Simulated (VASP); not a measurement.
# HgMo (Pm-3m) in VASP: single point with PBE

Aim: the single point of HgMo with PBE.

All numbers are computed with VASP 6.6.1; they aren't measurements. Logs are shortened: lines on timing, memory, paths and dates and some standing lists are left out, and cuts for length are marked.

## (1) The cell of the first run

Symmetry: Pm-3m, No. 221, cubic system. Conventional cell: a = 3.378 Å, b = 3.378 Å, c = 3.378 Å, α = 90.00°, β = 90.00°, γ = 90.00°. Mo (site symmetry m-3m) has 8 Hg at 2.93 Å and 6 Mo at 3.38 Å within 3.9 Å. Within 3.9 Å of Hg (site symmetry m-3m) lie 8 Mo at 2.93 Å and 6 Hg at 3.38 Å.

## (2) Single point, PBE

Input file POSCAR:

```
HgMo
1.0
    3.3775230000      0.0000000000      0.0000000000
    0.0000000000      3.3775230000      0.0000000000
    0.0000000000      0.0000000000      3.3775230000
Mo Hg
1 1
Direct
    0.0000000000      0.0000000000      0.0000000000
    0.5000000000      0.5000000000      0.5000000000
```

Input file INCAR.step1:

```
SYSTEM = HgMo
  PREC = Accurate
  ENCUT = 400
  EDIFF = 1E-6
  ISMEAR = -1
  SIGMA = 0.1
  LREAL = .FALSE.
  LASPH = .TRUE.
  NELM = 120
  ALGO = Normal
  ISIF = 2
  LWAVE = .FALSE.
  LCHARG = .TRUE.
  LMAXMIX = 4
  GGA = PE
  NBANDS = 20
  GGA_COMPAT = .FALSE.
  NEDOS = 2001
  LORBIT = 11
```

Input file KPOINTS.step1:

```
Automatic mesh
0
G
  10 10 10
  0 0 0
```

Input file INCAR.step2:

```
SYSTEM = HgMo
  PREC = Accurate
  ENCUT = 400
  EDIFF = 1E-6
  ISMEAR = -5
  SIGMA = 0.1
  LREAL = .FALSE.
  LASPH = .TRUE.
  NELM = 120
  ALGO = Normal
  ISIF = 2
  LWAVE = .FALSE.
  LCHARG = .FALSE.
  LMAXMIX = 4
  GGA = PE
  LORBIT = 11
  NBANDS = 20
  NEDOS = 1001
  ICHARG = 11
  GGA_COMPAT = .FALSE.
```

Input file KPOINTS.step2:

```
Automatic mesh
0
G
  15 15 15
  0 0 0
```

Potentials or basis: VASP PAW PBE potentials, release 64 (Mo_sv, Hg).

Run with:

```bash
$ cat potpaw_PBE.64/Mo_sv/POTCAR potpaw_PBE.64/Hg/POTCAR > POTCAR
$ cp INCAR.step1 INCAR
$ cp KPOINTS.step1 KPOINTS
$ mpirun -np 1 vasp_std > vasp.out
$ cp INCAR.step2 INCAR
$ cp KPOINTS.step2 KPOINTS
$ mpirun -np 1 vasp_std > vasp.out
```

OUTCAR:

```text
SYSTEM = HgMo
   PREC = Accurate
   ENCUT = 400
   EDIFF = 1E-6
   ISMEAR = -5
   LREAL = .FALSE.
   LASPH = .TRUE.
   NELM = 120
   ISIF = 2
   GGA = PE
   LORBIT = 11
   ICHARG = 11

 ion  position               nearest neighbor table
   1  0.000  0.000  0.000-   2 2.93   2 2.93   2 2.93   2 2.93   2 2.93   2 2.93   2 2.93   2 2.93

   2  0.500  0.500  0.500-   1 2.93   1 2.93   1 2.93   1 2.93   1 2.93   1 2.93   1 2.93   1 2.93

  LATTYP: Found a simple cubic cell.
 ALAT       =     3.3775230000

  Lattice vectors:

 A1 = (   3.3775230000,   0.0000000000,   0.0000000000)
 A2 = (   0.0000000000,   3.3775230000,   0.0000000000)
 A3 = (   0.0000000000,   0.0000000000,   3.3775230000)

Analysis of symmetry for initial positions (statically):
=====================================================================
 Subroutine PRICEL returns:
 Original cell was already a primitive cell.

 Routine SETGRP: Setting up the symmetry group for a
 simple cubic supercell.

 Subroutine GETGRP returns: Found 48 space group operations
 (whereof 48 operations were pure point group operations)
 out of a pool of 48 trial point group operations.

The static configuration has the point symmetry O_h .

Analysis of symmetry for dynamics (positions and initial velocities):
=====================================================================
 Subroutine PRICEL returns:
 Original cell was already a primitive cell.

 Routine SETGRP: Setting up the symmetry group for a
 simple cubic supercell.

 Subroutine GETGRP returns: Found 48 space group operations
 (whereof 48 operations were pure point group operations)
 out of a pool of 48 trial point group operations.

The dynamic configuration has the point symmetry O_h .

 Subroutine INISYM returns: Found 48 space group operations
 (whereof 48 operations are pure point group operations),
 and found     1 'primitive' translations

----------------------------------------------------------------------------------------

                                     Primitive cell

  volume of cell :      38.5296

  direct lattice vectors                    reciprocal lattice vectors
     3.377523000  0.000000000  0.000000000     0.296074964  0.000000000  0.000000000
     0.000000000  3.377523000  0.000000000     0.000000000  0.296074964  0.000000000
     0.000000000  0.000000000  3.377523000     0.000000000  0.000000000  0.296074964

  length of vectors
     3.377523000  3.377523000  3.377523000     0.296074964  0.296074964  0.296074964

  position of ions in fractional coordinates (direct lattice)
     0.000000000  0.000000000  0.000000000
     0.500000000  0.500000000  0.500000000

  ion indices of the primitive-cell ions
   primitive index   ion index
                 1           1
                 2           2

----------------------------------------------------------------------------------------

 KPOINTS: Automatic mesh

Automatic generation of k-mesh.
 Grid dimensions read from file:
 generate k-points for:   15   15   15

 Generating k-lattice:

  Cartesian coordinates                     Fractional coordinates (reciprocal lattice)
     0.019738331  0.000000000  0.000000000     0.066666667  0.000000000  0.000000000
     0.000000000  0.019738331  0.000000000     0.000000000  0.066666667  0.000000000
     0.000000000  0.000000000  0.019738331     0.000000000  0.000000000  0.066666667

  Length of vectors
     0.019738331  0.019738331  0.019738331

  Shift w.r.t. Gamma in fractional coordinates (k-lattice)
     0.000000000  0.000000000  0.000000000

 TETIRR: Found   1667 inequivalent tetrahedra from    20250

 Subroutine IBZKPT returns following result:
 ===========================================

 Found    120 irreducible k-points:

 Following reciprocal coordinates:
            Coordinates               Weight
  0.000000  0.000000  0.000000      1.000000
  0.066667  0.000000  0.000000      6.000000
  0.133333  0.000000  0.000000      6.000000
  0.200000  0.000000  0.000000      6.000000
  0.266667  0.000000  0.000000      6.000000
  0.333333  0.000000  0.000000      6.000000
[... 16 lines left out ...]
  0.266667  0.200000  0.000000     24.000000
  0.333333  0.200000  0.000000     24.000000
 [... further k-points ...]
   k-points           NKPTS =    120   k-points in BZ     NKDIM =    120   number of bands    NBANDS=     20
   number of dos      NEDOS =   1001   number of ions     NIONS =      2
   total plane-waves  NPLWV =  13824
   dimension x,y,z NGX =    24 NGY =   24 NGZ =   24
   dimension x,y,z NGXF=    48 NGYF=   48 NGZF=   48
   ions per type =               1   1
   NGX,Y,Z   is equivalent  to a cutoff of  11.81, 11.81, 11.81 a.u.
   NGXF,Y,Z  is equivalent  to a cutoff of  23.63, 23.63, 23.63 a.u.
 SYSTEM =  HgMo
   PREC   = accura    normal or accurate (medium, high low for compatibility)
   ISTART =      0    job   : 0-new  1-cont  2-samecut
   ICHARG =     11    charge: 1-file 2-atom 10-const
   ISPIN  =      1    spin polarized calculation?
   LNONCOLLINEAR =      F non collinear calculations
   LSORBIT =      F    spin-orbit coupling
   LASPH  =      T    aspherical Exc in radial PAW
   ENCUT  =  400.0 eV  29.40 Ry    5.42 a.u.   5.51  5.51  5.51*2*pi/ulx,y,z
   NELM   =    120;   NELMIN=  2; NELMDL=  0     # of ELM steps
   EDIFF  = 0.1E-05   stopping-criterion for ELM
   LREAL  =      F    real-space projection
   EDIFFG = 0.1E-04   stopping-criterion for IOM
   NSW    =      0    number of steps for IOM
   IBRION =     -1    ionic relax: 0-MD 1-quasi-New 2-CG
   NFREE  =      0    steps in history (QN), initial steepest desc. (CG)
   ISIF   =      2    stress and relaxation
   ISYM   =      2    0-nonsym 1-usesym 2-fastsym
   POTIM  = 0.5000    time-step for ionic-motion
   TEBEG  =    0.0;   TEEND  =   0.0 temperature during run
   PSTRESS=    0.0 pullay stress
   NELECT =      26.0000    total number of electrons
   NUPDOWN=      -1.0000    fix difference up-down
   EMIN   =  10.00;   EMAX   =-10.00  energy-range for DOS
   EFERMI =   0.00;   METHOD = LEGACY
   ISMEAR =    -5;   SIGMA  =   0.10  broadening in eV -4-tet -1-fermi 0-gaus
   EFERMI_NEDOS =   21; number of points for ismear=-14 and -15
   IALGO  =     38    algorithm
   IMIX   =      4    mixing-type and parameters
     AMIX     =   0.40;   BMIX     =  1.00
     AMIX_MAG =   1.60;   BMIX_MAG =  1.00
  volume/ion in A,a.u.               =      19.26       130.01
  Fermi-wavevector in a.u.,A,eV,Ry     =   1.435933  2.713521 28.053917  2.061905
  Thomas-Fermi vector in A             =   2.555177
   LORBIT       =     11    0 simple, 1 ext, 2 COOP (PROOUT), +10 PAW based schemes
   GGA     = PE    functional components
   LHFCALC =     F    Hartree Fock is set to
   AEXX    =    0.0000 exact exchange contribution
   IVDW    =     0    specifies the selected vdW correction
   LEPSILON=     F    determine dielectric tensor
   LRPA    =     F    only Hartree local field effects (RPA)
 non-spin polarized calculation
 Fermi weights with tetrahedron method with Bloechl corrections
  energy-cutoff  :      400.00
  volume of cell :       38.53
 maximum number of plane-waves:       739
 NGX is ok and might be reduce to    24

 number of electron      26.0000011 magnetization

 Free energy of the ion-electron system (eV)
  ---------------------------------------------------
  ext. energy  EPLUGINS =         0.00000000
  ---------------------------------------------------
  free energy    TOTEN  =        -9.28649187 eV

  energy without entropy =       -9.28649187  energy(sigma->0) =       -9.28649187

 E-fermi :   6.8370     XC(G=0): -12.1476

 val. band max:        6.8577512887   @ k =   0.3333   0.2667   0.2667
 cond. band min:       6.8447726177   @ k =   0.2667   0.2000   0.0000
 fundamental gap:     -0.0129786711
 Fermi energy:         6.8369810681

 k-point     1 :       0.0000    0.0000    0.0000
  band No.  band energies     occupation
      1     -54.1695      2.00000
      2     -28.1727      2.00000
      3     -28.1727      2.00000
      4     -28.1727      2.00000
      5      -2.0091      2.00000
      6      -1.1394      2.00000
[... 12 lines left out ...]
     19      17.2176      0.00000
     20      21.3861      0.00000

 k-point     2 :       0.0667    0.0000    0.0000
  band No.  band energies     occupation
      1     -54.1692      2.00000
      2     -28.1778      2.00000
      3     -28.1723      2.00000
      4     -28.1723      2.00000
      5      -1.9359      2.00000
      6      -1.1258      2.00000
[... 12 lines left out ...]
     19      17.5946      0.00000
     20      21.0952      0.00000

 k-point     3 :       0.1333    0.0000    0.0000
  band No.  band energies     occupation
      1     -54.1682      2.00000
      2     -28.1931      2.00000
      3     -28.1711      2.00000
      4     -28.1711      2.00000
      5      -1.7255      2.00000
      6      -1.0866      2.00000
[... 12 lines left out ...]
     19      18.2463      0.00000
     20      20.6060      0.00000

 k-point     4 :       0.2000    0.0000    0.0000
  band No.  band energies     occupation
      1     -54.1668      2.00000
      2     -28.2157      2.00000
      3     -28.1693      2.00000
      4     -28.1693      2.00000
      5      -1.4196      2.00000
      6      -1.0275      2.00000
[... 12 lines left out ...]
     19      18.5916      0.00000
     20      20.1323      0.00000

 k-point     5 :       0.2667    0.0000    0.0000
  band No.  band energies     occupation
      1     -54.1651      2.00000
      2     -28.2417      2.00000
      3     -28.1675      2.00000
      4     -28.1675      2.00000
      5      -1.1216      2.00000
      6      -0.9575      2.00000
[... 12 lines left out ...]
     19      18.5838      0.00000
     20      19.7266      0.00000

 k-point     6 :       0.3333    0.0000    0.0000
  band No.  band energies     occupation
      1     -54.1635      2.00000
      2     -28.2664      2.00000
      3     -28.1657      2.00000
      4     -28.1657      2.00000
      5      -0.9128      2.00000
      6      -0.8880      2.00000
[... 12 lines left out ...]
     19      18.3914      0.00000
     20      19.4124      0.00000

 k-point     7 :       0.4000    0.0000    0.0000
  band No.  band energies     occupation
      1     -54.1623      2.00000
      2     -28.2861      2.00000
      3     -28.1646      2.00000
      4     -28.1646      2.00000
      5      -0.8320      2.00000
      6      -0.7813      2.00000
[... 12 lines left out ...]
     19      18.1457      0.00000
     20      19.2000      0.00000
[... 277 lines left out ...]
 k-point    20 :       0.4000    0.1333    0.0000
  band No.  band energies     occupation
      1     -54.1611      2.00000
      2     -28.2831      2.00000
      3     -28.1840      2.00000
      4     -28.1627      2.00000
      5      -0.8413      2.00000
      6      -0.6141      2.00000
[... 12 lines left out ...]
     19      18.2380      0.00000
     20      18.8224      0.00000

 k-point    21 :       0.4667    0.1333    0.0000
  band No.  band energies     occupation
      1     -54.1604      2.00000
      2     -28.2935      2.00000
      3     -28.1833      2.00000
      4     -28.1620      2.00000
      5      -0.8079      2.00000
      6      -0.5418      2.00000
[... 12 lines left out ...]
     19      18.6275      0.00000
     20      18.7813      0.00000

 k-point    22 :       0.2000    0.2000    0.0000
  band No.  band energies     occupation
      1     -54.1641      2.00000
      2     -28.2141      2.00000
      3     -28.2097      2.00000
      4     -28.1659      2.00000
      5      -1.0819      2.00000
      6      -0.7445      2.00000
[... 12 lines left out ...]
     19      19.2948      0.00000
     20      20.6344      0.00000

 k-point    23 :       0.2667    0.2000    0.0000
  band No.  band energies     occupation
      1     -54.1625      2.00000
      2     -28.2374      2.00000
      3     -28.2092      2.00000
      4     -28.1640      2.00000
      5      -0.9896      2.00000
      6      -0.6739      2.00000
[... 12 lines left out ...]
     19      18.7626      0.00000
     20      19.9869      0.00000

 k-point    24 :       0.3333    0.2000    0.0000
  band No.  band energies     occupation
      1     -54.1609      2.00000
      2     -28.2613      2.00000
      3     -28.2070      2.00000
      4     -28.1621      2.00000
      5      -0.9229      2.00000
      6      -0.6582      2.00000
[... 12 lines left out ...]
     19      17.9533      0.00000
     20      19.3036      0.00000

 [... further k-points ...]

------------------------ aborting loop because EDIFF is reached ----------------------------------------

  FORCE on cell =-STRESS in cart. coord.  units (eV):
  Direction    XX          YY          ZZ          XY          YZ          ZX
  --------------------------------------------------------------------------------------
  -------------------------------------------------------------------------------------
  Total       -2.4229405     -2.4229405     -2.4229405      0.0000000      0.0000000      0.0000000
  in kB     -100.7530934   -100.7530934   -100.7530934      0.0000000      0.0000000      0.0000000
  external PRESSURE =    -100.7530934 kB  Pullay stress =       0.0000000 kB

 VOLUME and BASIS-vectors are now :
 -----------------------------------------------------------------------------
  energy-cutoff  :      400.00
  volume of cell :       38.53
      direct lattice vectors                 reciprocal lattice vectors
     3.377523000  0.000000000  0.000000000     0.296074964  0.000000000  0.000000000
     0.000000000  3.377523000  0.000000000     0.000000000  0.296074964  0.000000000
     0.000000000  0.000000000  3.377523000     0.000000000  0.000000000  0.296074964

 POSITION                                       TOTAL-FORCE (eV/Angst)
 -----------------------------------------------------------------------------------
      0.00000      0.00000      0.00000         0.000000      0.000000      0.000000
      1.68876      1.68876      1.68876         0.000000      0.000000      0.000000
 -----------------------------------------------------------------------------------
    total drift:                                0.000000      0.000000      0.000000

  FREE ENERGIE OF THE ION-ELECTRON SYSTEM (eV)
  ---------------------------------------------------
  free  energy   TOTEN  =        -9.2864918705 eV

  energy  without entropy=       -9.2864918705  energy(sigma->0) =       -9.28649187

 total charge

# of ion       s       p       d       tot
------------------------------------------
    1        2.230   6.093   3.782  12.104
    2        0.808   0.571   9.230  10.610
--------------------------------------------------
tot          3.038   6.665  13.011  22.714
```

Run time: 50 s. Hardware: 1 thread of Intel Xeon 8481C, shared host; peak memory 0.18 GiB.

What came out:

| Item | Value |
| --- | --- |
| Valence electrons inside the program's atomic spheres | Mo 12.10; Hg 10.61 |

Levels at points of the mesh, in eV from the Fermi level:
| k point | band 11 | band 12 | band 13 | band 14 | band 15 | band 16 |
| --- | --- | --- | --- | --- | --- | --- |
| (0.00, 0.00, 0.00) | -1.12 | -1.12 | 1.22 | 1.22 | 1.22 | 5.76 |

Caveat: spin-orbit coupling is left out, which moves the levels of the heavy elements.
